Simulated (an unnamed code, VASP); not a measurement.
# Ta3N in VASP and in the unnamed code

```
Ta N
1.0
     3.16753    0.00000    0.00000
    -1.58377    2.74317    0.00000
     0.00000    0.00000    6.68495
Ta N
3 1
Direct
  0.00000 0.00000 0.50000
  0.33333 0.66667 0.17259
  0.66667 0.33333 0.82741
  0.00000 0.00000 0.00000
```

Alike in both runs: task single point; functional PBEsol; k mesh 24 × 24 × 8; occupations gaussian, width 0.15 eV; no spin polarisation.

|  | VASP | unnamed code |
| --- | --- | --- |
| version | VASP 6.6.1 | unnamed code |
| potentials or method | VASP PAW PBE potentials, release 64 (Ta_pv, N) | scalar-relativistic, plane waves, PAW |
| plane-wave cutoff (eV) | 520 | 420 |
| valence electrons in the cell | 38 | 44 |

The unnamed code gave:

* gap on the k mesh at the Fermi level (eV): none
* pressure (GPa): 1.2
* traceless stress, the component that is largest in VASP (GPa): 14.41
* rms of the force components (eV/Å): 0.332

Estimate VASP's values.

gap on the k mesh at the Fermi level (eV): none; pressure (GPa): 1.7; traceless stress, the component that is largest in VASP (GPa): 14.34; rms of the force components (eV/Å): 0.308.

VASP's potentials were made for PBE, not for PBEsol. Atom by atom the forces differ by 0.024 eV/Å (rms over components). A gap of «none» marks a metal or a gap that the smearing closes. VASP's potentials hold 38 valence electrons a cell and the unnamed code's 44, so a difference there can come from the potentials and not from the codes.

Neither program's run includes spin-orbit coupling.

Time and hardware:

|  | VASP | unnamed code |
| --- | --- | --- |
| wall time | not given | 26 s |
| run on | 1 core | 1 thread |
| processor | Intel Xeon 8259CL | Arm Neoverse V2 |
| launch command | `mpirun -np 1 vasp_std > vasp.out` | `dft run input.yaml --threads 1 --pin off --max-ram 2560MiB --backend cpu --events-out ev --progress --plain --runs-dir out` |

Each run was timed once on a shared host, so it is rough. A run may also have computed things that aren't shown. The unnamed code was a development build.
